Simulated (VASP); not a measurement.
Wanted: the native input for a VASP 6.6.1 run.

* Task: single point
* Functional: PBE
* Potentials or basis: VASP PAW PBE potentials, release 64 (Mn_pv, Al, Cu)
* Cutoff: 520 eV
* k mesh: 6 × 6 × 4
* Occupations: gaussian, width 0.1 eV
* Spin: collinear spin, ferromagnetic start
* Starting moments: [4.0, 4.0, 0.0, 0.0, 0.0] μB
* Dipole correction: no
* Further INCAR settings: ALGO = Fast; EDIFF = 1e-06; NBANDS = 34

The structure of Mn2Al2Cu lies in POSCAR:

```
Mn2Al2Cu
1.0
    3.5856413500      0.0000000000      0.0000000000
   -1.7928206800      3.1052565000      0.0000000000
    0.0000000000      0.0000000000      6.0938269200
Mn Al Cu
2 2 1
Direct
    0.0000000000      0.0000000000      0.0000000000
    0.3333333300      0.6666666700      0.5000000000
    0.6666666700      0.3333333300      0.7368431900
    0.6666666700      0.3333333300      0.2631568100
    0.3333333300      0.6666666700      0.0000000000
```

The cell was generated, and may not be a known phase.

The input as run:

INCAR

```
SYSTEM = Mn2Al2Cu
PREC = Accurate
ENCUT = 520
EDIFF = 1E-6
ISMEAR = 0
SIGMA = 0.1
LREAL = .False.
LASPH = .True.
NELM = 150
ALGO = Fast
ISIF = 2
LWAVE = .False.
LCHARG = .False.
ISPIN = 2
MAGMOM = 4 4 0 0 0
LORBIT = 11
LMAXMIX = 4
GGA = PE
NBANDS = 34
```

KPOINTS

```
regular mesh
0
Gamma
  6 6 4
  0 0 0
```

Potentials or basis: VASP PAW PBE potentials, release 64 (Mn_pv, Al, Cu).

Run with:

```console
$ cat potpaw_PBE.64/Mn_pv/POTCAR potpaw_PBE.64/Al/POTCAR potpaw_PBE.64/Cu/POTCAR > POTCAR
$ mpirun -np 1 vasp_std > vasp.out
```

Results of the run:

| Item | Value |
| --- | --- |
| Pressure | 24.0 GPa |
| Largest force | 0.268 eV/Å |
| Net moment | 5.83 μB per cell |
| Site moments | Mn +2.63, +3.06; Al -0.05; Cu +0.16 μB |
| Valence electrons inside the program's atomic spheres | Mn 12.12, 11.68; Al 0.83; Cu 10.47 |

Caveat: the stress differs along the axes, from -2 to 37 GPa.

Wall time 4.3 min on 1 thread of Intel Xeon 8259CL, on a shared host, peak memory 0.26 GiB.
